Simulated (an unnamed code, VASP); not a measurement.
Ni: VASP beside the unnamed code

```xyz
1
Lattice="-1.3792 1.4002 1.3792 1.4212 -1.4002 1.4212 1.3792 1.4002 -1.3792" Properties=species:S:1:pos:R:3 pbc="T T T"
Ni    0.0000    0.0000    0.0000
```

Change from the starting cell: strain +0.0300 x Voigt [0, 0, 0, 0, 1, 0], atoms carried along.

Alike in both runs: task single point; functional PBE; k mesh 30 × 30 × 30; occupations gaussian, width 0.15 eV; collinear spin.

```csv
,VASP,unnamed code
version,VASP 6.6.1,unnamed code
potentials or method,"VASP PAW PBE potentials, release 64 (Ni)","scalar-relativistic, plane waves, PAW"
plane-wave cutoff (eV),520,420
valence electrons in the cell,10,18
```

```csv
,VASP,unnamed code,unnamed code less VASP
gap on the k mesh at the Fermi level (eV),none,none,-
pressure (GPa),0.0,0.4,+0.34
"traceless stress, the component that is largest in VASP (GPa)",-4.52,-4.62,-0.099
net moment per atom (μB),0.55,0.56,+0.011
size of the moment on the site where the two differ most (μB),0.56,0.59,+0.034
```

Site moments also hang on the region over which each program counts them. A gap of «none» marks a metal or a gap that the smearing closes. The functional is the same, so the differences come from potentials, cutoffs and numerics. VASP's potentials hold 10 valence electrons a cell and the unnamed code's 18, so a difference there can come from the potentials and not from the codes.

Cost of the runs:

- unnamed code: 60 s of wall time on 1 thread of an AMD EPYC 9R45 (Zen 5), started by `dft run input.yaml --threads 1 --pin off --max-ram 2560MiB --backend cpu --events-out ev --progress --plain --runs-dir out`.

Each run was timed once on a host shared with other jobs, which can slow it. A run may also have computed things that aren't shown. The unnamed code was a development build.
